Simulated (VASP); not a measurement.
# Os (P6_3/mmc) in VASP: relaxation of cell and atoms with LDA

Aim: the relaxation of cell and atoms of Os with LDA.

Program: VASP 6.6.1. These are calculated values, not measurements. Logs are shortened: lines on timing, memory, paths and dates and some standing lists are left out, and cuts for length are marked.

## Step 1: The cell of the first run

Symmetry: P6_3/mmc, No. 194, hexagonal system. Conventional cell: a = 2.734 Å, b = 2.734 Å, c = 4.320 Å, α = 90.00°, β = 90.00°, γ = 120.00°. Os (site symmetry -6m2) has 12 Os at 2.68 to 2.73 Å within 3.5 Å.

## Step 2: Relaxation of cell and atoms, LDA, target pressure 20 GPa, at which the enthalpy is minimised

Contents of INCAR:

```
PREC     = Accurate       # precision mode
ENCUT    = 600            # plane-wave cutoff, eV
EDIFF    = 1E-7           # SCF threshold, eV
ISMEAR   = 1              # smearing method
SIGMA    = 0.05           # smearing width, eV
LREAL    = False          # projectors in reciprocal space
LASPH    = True           # aspherical terms in the spheres
NELM     = 120            # most SCF steps
ALGO     = Normal         # electronic algorithm
ISIF     = 3              # what is computed and relaxed
LWAVE    = False          # write WAVECAR
LCHARG   = False          # write CHGCAR
GGA      = CA             # functional
IBRION   = 2              # ionic algorithm
NSW      = 50             # ionic steps
EDIFFG   = -0.01          # ionic threshold
PSTRESS  = 200.0        
GGA_COMPAT= False        
NELMIN   = 4
```

Contents of KPOINTS:

```
regular mesh
0
Gamma
  9 9 5
```

Contents of POSCAR:

```
Os
1.0
    2.7341000000      0.0000000000      0.0000000000
   -1.3670500000      2.3678000000      0.0000000000
    0.0000000000      0.0000000000      4.3197000000
Os
2
Direct
    0.3333333333      0.6666666667      0.2500000000
    0.6666666667      0.3333333333      0.7500000000
```

Potentials or basis: VASP PAW LDA potentials, release 64 (Os).

Run with:

```bash
$ cat potpaw_LDA.64/Os/POTCAR > POTCAR
$ mpirun -np 1 vasp_std > vasp.out
```

OUTCAR:

```text
PREC = Accurate
   ENCUT = 600
   EDIFF = 1E-7
   ISMEAR = 1
   LREAL = False
   LASPH = True
   NELM = 120
   ISIF = 3
   GGA = CA
   IBRION = 2
   NSW = 50
   EDIFFG = -0.01
   PSTRESS = 200.0
   NELMIN = 4

 ion  position               nearest neighbor table
   1  0.333  0.667  0.250-   2 2.68   2 2.68   2 2.68   2 2.68   2 2.68   2 2.68
   2  0.667  0.333  0.750-   1 2.68   1 2.68   1 2.68   1 2.68   1 2.68   1 2.68

  LATTYP: Found a hexagonal cell.
 ALAT       =     2.7341000000
 C/A-ratio  =     1.5799348963

  Lattice vectors:

 A1 = (   2.7341000000,   0.0000000000,   0.0000000000)
 A2 = (  -1.3670500000,   2.3678000000,   0.0000000000)
 A3 = (   0.0000000000,   0.0000000000,   4.3197000000)

Analysis of symmetry for initial positions (statically):
=====================================================================
 Subroutine PRICEL returns:
 Original cell was already a primitive cell.

 Routine SETGRP: Setting up the symmetry group for a
 hexagonal supercell.

 Subroutine GETGRP returns: Found 24 space group operations
 (whereof 12 operations were pure point group operations)
 out of a pool of 24 trial point group operations.

The static configuration has the point symmetry D_3d.
 The point group associated with its full space group is D_6h.

Analysis of symmetry for dynamics (positions and initial velocities):
=====================================================================
 Subroutine PRICEL returns:
 Original cell was already a primitive cell.

 Routine SETGRP: Setting up the symmetry group for a
 hexagonal supercell.

 Subroutine GETGRP returns: Found 24 space group operations
 (whereof 12 operations were pure point group operations)
 out of a pool of 24 trial point group operations.

The dynamic configuration has the point symmetry D_3d.
 The point group associated with its full space group is D_6h.

 Subroutine INISYM returns: Found 24 space group operations
 (whereof 12 operations are pure point group operations),
 and found     1 'primitive' translations

----------------------------------------------------------------------------------------

                                     Primitive cell

  volume of cell :      27.9649

  direct lattice vectors                    reciprocal lattice vectors
     2.734100000  0.000000000  0.000000000     0.365751070  0.211166484  0.000000000
    -1.367050000  2.367800000  0.000000000     0.000000000  0.422332967  0.000000000
     0.000000000  0.000000000  4.319700000     0.000000000  0.000000000  0.231497558

  length of vectors
     2.734100000  2.734099951  4.319700000     0.422332960  0.422332967  0.231497558

  position of ions in fractional coordinates (direct lattice)
     0.333333333  0.666666667  0.250000000
     0.666666667  0.333333333  0.750000000

  ion indices of the primitive-cell ions
   primitive index   ion index
                 1           1
                 2           2

----------------------------------------------------------------------------------------

 KPOINTS: regular mesh

Automatic generation of k-mesh.
 Grid dimensions read from file:
 generate k-points for:    9    9    5

 Generating k-lattice:

  Cartesian coordinates                     Fractional coordinates (reciprocal lattice)
     0.040639008  0.023462943  0.000000000     0.111111111 -0.000000000  0.000000000
     0.000000000  0.046925885  0.000000000     0.000000000  0.111111111  0.000000000
     0.000000000  0.000000000  0.046299512     0.000000000  0.000000000  0.200000000

  Length of vectors
     0.046925884  0.046925885  0.046299512

  Shift w.r.t. Gamma in fractional coordinates (k-lattice)
     0.000000000  0.000000000  0.000000000

 Subroutine IBZKPT returns following result:
 ===========================================

 Found     36 irreducible k-points:

 Following reciprocal coordinates:
            Coordinates               Weight
  0.000000  0.000000  0.000000      1.000000
  0.111111  0.000000  0.000000      6.000000
  0.222222  0.000000  0.000000      6.000000
  0.333333  0.000000  0.000000      6.000000
  0.444444  0.000000  0.000000      6.000000
  0.111111  0.111111  0.000000      6.000000
[... 16 lines left out ...]
  0.333333  0.222222  0.200000     24.000000
  0.333333  0.333333  0.200000      4.000000
 [... further k-points ...]
   k-points           NKPTS =     36   k-points in BZ     NKDIM =     36   number of bands    NBANDS=     12
   number of dos      NEDOS =    301   number of ions     NIONS =      2
   total plane-waves  NPLWV =  20736
   dimension x,y,z NGX =    24 NGY =   24 NGZ =   36
   dimension x,y,z NGXF=    48 NGYF=   48 NGZF=   72
   ions per type =               2
   NGX,Y,Z   is equivalent  to a cutoff of  14.59, 14.59, 13.85 a.u.
   NGXF,Y,Z  is equivalent  to a cutoff of  29.19, 29.19, 27.71 a.u.
 SYSTEM =  unknown system
   PREC   = accura    normal or accurate (medium, high low for compatibility)
   ISTART =      0    job   : 0-new  1-cont  2-samecut
   ICHARG =      2    charge: 1-file 2-atom 10-const
   ISPIN  =      1    spin polarized calculation?
   LNONCOLLINEAR =      F non collinear calculations
   LSORBIT =      F    spin-orbit coupling
   LASPH  =      T    aspherical Exc in radial PAW
   ENCUT  =  600.0 eV  44.10 Ry    6.64 a.u.   5.46  5.46  8.63*2*pi/ulx,y,z
   NELM   =    120;   NELMIN=  4; NELMDL= -5     # of ELM steps
   EDIFF  = 0.1E-06   stopping-criterion for ELM
   LREAL  =      F    real-space projection
   EDIFFG = -.1E-01   stopping-criterion for IOM
   NSW    =     50    number of steps for IOM
   IBRION =      2    ionic relax: 0-MD 1-quasi-New 2-CG
   NFREE  =      1    steps in history (QN), initial steepest desc. (CG)
   ISIF   =      3    stress and relaxation
   ISYM   =      2    0-nonsym 1-usesym 2-fastsym
   POTIM  = 0.5000    time-step for ionic-motion
   TEBEG  =    0.0;   TEEND  =   0.0 temperature during run
   PSTRESS=  200.0 pullay stress
   NELECT =      16.0000    total number of electrons
   NUPDOWN=      -1.0000    fix difference up-down
   EMIN   =  10.00;   EMAX   =-10.00  energy-range for DOS
   EFERMI =   0.00;   METHOD = LEGACY
   ISMEAR =     1;   SIGMA  =   0.05  broadening in eV -4-tet -1-fermi 0-gaus
   EFERMI_NEDOS =   21; number of points for ismear=-14 and -15
   IALGO  =     38    algorithm
   IMIX   =      4    mixing-type and parameters
     AMIX     =   0.40;   BMIX     =  1.00
     AMIX_MAG =   1.60;   BMIX_MAG =  1.00
  volume/ion in A,a.u.               =      13.98        94.36
  Fermi-wavevector in a.u.,A,eV,Ry     =   1.359076  2.568282 25.131162  1.847088
  Thomas-Fermi vector in A             =   2.485855
   LORBIT       =      0    0 simple, 1 ext, 2 COOP (PROOUT), +10 PAW based schemes
   GGA     = CA    functional components
   LHFCALC =     F    Hartree Fock is set to
   AEXX    =    0.0000 exact exchange contribution
   IVDW    =     0    specifies the selected vdW correction
   LEPSILON=     F    determine dielectric tensor
   LRPA    =     F    only Hartree local field effects (RPA)
 conjugate gradient relaxation of ions
 non-spin polarized calculation
 Methfessel and Paxton  Order N= 1 SIGMA  =   0.05
  energy-cutoff  :      600.00
  volume of cell :       27.96
 maximum number of plane-waves:       965
 NGX is ok and might be reduce to    24

--------------------------------------- Ionic step        1  -------------------------------------------

 number of electron      16.0000001 magnetization

 Free energy of the ion-electron system (eV)
  ---------------------------------------------------
  ext. energy  EPLUGINS =         0.00000000
  ---------------------------------------------------
  free energy    TOTEN  =       -25.32441604 eV

  energy without entropy =      -25.32340000  energy(sigma->0) =      -25.32407736

 E-fermi :   9.5976     XC(G=0): -14.1812

 val. band max:        9.5802676851   @ k =   0.1111   0.1111   0.4000
 cond. band min:       9.6032787879   @ k =   0.1111   0.0000   0.4000
 fundamental gap:      0.0230111028
 Fermi energy:         9.5976216406

 k-point     1 :       0.0000    0.0000    0.0000
  band No.  band energies     occupation
      1      -1.4756      2.00000
      2       1.6285      2.00000
      3       6.3250      2.00000
      4       6.3250      2.00000
      5       6.5846      2.00000
      6       7.1644      2.00000
      7       7.1644      2.00000
      8       7.8327      2.00000
      9       7.8327      2.00000
     10       9.5425      2.06546
     11      11.0848      0.00000
     12      11.0848      0.00000
[... 450 lines left out ...]
  FREE ENERGIE OF THE ION-ELECTRON SYSTEM (eV)
  ---------------------------------------------------
  free  energy   TOTEN  =       -25.2995888428 eV

  energy  without entropy=      -25.2986146882  energy(sigma->0) =      -25.29926412

  enthalpy is  TOTEN    =       -21.9765805941 eV   P V=        3.3230082487

[... ionic steps 4 to 7 ...]

--------------------------------------- Ionic step        8  -------------------------------------------

 number of electron      16.0000000 magnetization

------------------------ aborting loop because EDIFF is reached ----------------------------------------

  FORCE on cell =-STRESS in cart. coord.  units (eV):
  Direction    XX          YY          ZZ          XY          YZ          ZX
  --------------------------------------------------------------------------------------
  -------------------------------------------------------------------------------------
  Total        3.2000586      3.2000584      3.1910986     -0.0000000      0.0000000      0.0000000
  in kB      194.1735866    194.1735770    193.6299097     -0.0000000      0.0000000      0.0000000
  external PRESSURE =      -6.0076422 kB  Pullay stress =     200.0000000 kB
[... 61 lines left out ...]
  enthalpy is  TOTEN    =       -21.9799024031 eV   P V=        3.2789073941

--------------------------------------- Ionic step       10  -------------------------------------------

 number of electron      16.0000000 magnetization

 Free energy of the ion-electron system (eV)
  ---------------------------------------------------
  ext. energy  EPLUGINS =         0.00000000
  ---------------------------------------------------
  free energy    TOTEN  =       -25.27317038 eV

  energy without entropy =      -25.27223038  energy(sigma->0) =      -25.27285705

 E-fermi :  10.5513     XC(G=0): -14.5129

 val. band max:       10.5295434244   @ k =   0.1111   0.1111   0.4000
 cond. band min:      10.5597371997   @ k =   0.2222   0.0000   0.4000
 fundamental gap:      0.0301937753
 Fermi energy:        10.5513444322

 k-point     1 :       0.0000    0.0000    0.0000
  band No.  band energies     occupation
      1      -1.0783      2.00000
      2       1.9781      2.00000
      3       6.9753      2.00000
      4       6.9753      2.00000
      5       7.2199      2.00000
      6       7.8909      2.00000
      7       7.8909      2.00000
      8       8.6566      2.00000
      9       8.6566      2.00000
     10      10.4605      2.02757
     11      12.1705      0.00000
     12      12.1705      0.00000
[... 374 lines left out ...]
  FREE ENERGIE OF THE ION-ELECTRON SYSTEM (eV)
  ---------------------------------------------------
  free  energy   TOTEN  =       -25.2731703842 eV

  energy  without entropy=      -25.2722303800  energy(sigma->0) =      -25.27285705

  enthalpy is  TOTEN    =       -21.9806794738 eV   P V=        3.2924909104

 reached required accuracy - stopping structural energy minimisation
```

It took 2.5 min on 1 thread of Intel Xeon 8481C, shared host; peak memory 0.15 GiB.

What came out:

```
Free energy                                                : -25.2732 eV
Relaxed volume                                             : 13.19 Å³/atom
Relaxed cell                                               : a = 2.678 Å, b = 2.678 Å, c = 4.245 Å, α = 90.00°, β = 90.00°, γ = 120.00°
Space group after relaxing (to 0.1 Å)                      : P6_3/mmc (No. 194)
Energy change on relaxing (the run minimises the enthalpy) : +25.6 meV/atom
Ionic steps                                                : 10
Pressure after relaxing                                    : 20.0 GPa
Band gap on the k mesh                                     : zero (bands 8 and 9 overlap by 4.22 eV)
```

Step by step:
| step | energy change (eV) | largest force (eV/Å) | pressure (GPa) | volume (Å³) |
| --- | --- | --- | --- | --- |
| 1 | 0.0000 | 0.0000 | -8.07 | 27.96 |
| 2 | 6.9823 | 0.0000 | 377.76 | 19.18 |
| 3 | 0.0248 | 0.0000 | 15.09 | 26.62 |
| 4 | 0.0409 | 0.0000 | 18.20 | 26.47 |
| 5 | 0.0514 | 0.0000 | 20.03 | 26.38 |
| 6 | 0.0476 | 0.0000 | 19.38 | 26.41 |
| 7 | 0.0496 | 0.0000 | 19.47 | 26.40 |
| 8 | 0.0477 | 0.0000 | 19.40 | 26.40 |
| 9 | 0.0656 | 0.0000 | 22.29 | 26.27 |
| 10 | 0.0512 | 0.0000 | 20.00 | 26.38 |

Final structure:
```
CELL_PARAMETERS angstrom
2.67843 0.00000 0.00000
-1.33922 2.31959 0.00000
0.00000 0.00000 4.24534
ATOMIC_POSITIONS crystal
Os 0.33333 0.66667 0.25000
Os 0.66667 0.33333 0.75000
```

Levels at points of the mesh, in eV from the Fermi level:
| k point | band 5 | band 6 | band 7 | band 8 | band 9 | band 10 | band 11 | band 12 |
| --- | --- | --- | --- | --- | --- | --- | --- | --- |
| (0.00, 0.00, 0.00) | -3.33 | -2.66 | -2.66 | -1.89 | -1.89 | -0.09 | 1.62 | 1.62 |

Caveat: the cell is relaxed towards a set pressure, so the run minimises the enthalpy, not the energy; spin-orbit coupling is left out, which moves the levels of the heavy elements. LDA usually gives volumes a few per cent too small.

The gap in the log of VASP goes by the Fermi energy; the results here count the filled bands.